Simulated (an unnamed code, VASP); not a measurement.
# BeAs3: VASP beside the unnamed code

```
Be As
1.0
     8.20992    0.00000    0.00000
    -4.10496    7.11000    0.00000
     0.00000    0.00000    3.59241
Be As
2 6
Direct
  0.33333 0.66667 0.25000
  0.66667 0.33333 0.75000
  0.76959 0.53918 0.25000
  0.23041 0.76959 0.75000
  0.46082 0.23041 0.25000
  0.23041 0.46082 0.75000
  0.76959 0.23041 0.25000
  0.53918 0.76959 0.75000
```

Alike in both runs: functional PBE; k mesh 6 × 6 × 10; occupations gaussian, width 0.1 eV; no spin polarisation.

The unnamed code relaxed the structure, and its values are those at the end. VASP's run is a single point on that final structure, the one shown.

|  | VASP | unnamed code |
| --- | --- | --- |
| version | VASP 6.6.1 | unnamed code |
| potentials or method | VASP PAW PBE potentials, release 64 (Be, As) | scalar-relativistic, plane waves, PAW |
| plane-wave cutoff (eV) | 520 | 420 |
| valence electrons in the cell | 34 | 94 |

The unnamed code gave:

```
gap on the k mesh at the Fermi level (eV) : none
pressure (GPa)                            : 0.0
rms of the force components (eV/Å)        : 0.000
```

Task: Which values does VASP return?

Result: gap on the k mesh at the Fermi level (eV): none; pressure (GPa): 0.3; rms of the force components (eV/Å): 0.042.

A gap of «none» marks a metal or a gap that the smearing closes. VASP's potentials hold 34 valence electrons a cell and the unnamed code's 94, so a difference there can come from the potentials and not from the codes.

Cost of the runs:

|  | VASP | unnamed code |
| --- | --- | --- |
| wall time | not given | 115 s |
| run on | 1 core | 1 thread |
| processor | Intel Xeon 8259CL | Arm Neoverse V2 |
| launch command | `mpirun -np 1 vasp_std > vasp.out` | `dft run input.yaml --threads 1 --pin off --max-ram 2560MiB --backend cpu --events-out ev --progress --plain --runs-dir out` |

Each time is that of a single run on a host shared with other jobs, which can slow it. The unnamed code's time covers its whole relaxation, of 4 steps. The unnamed code was a development build.
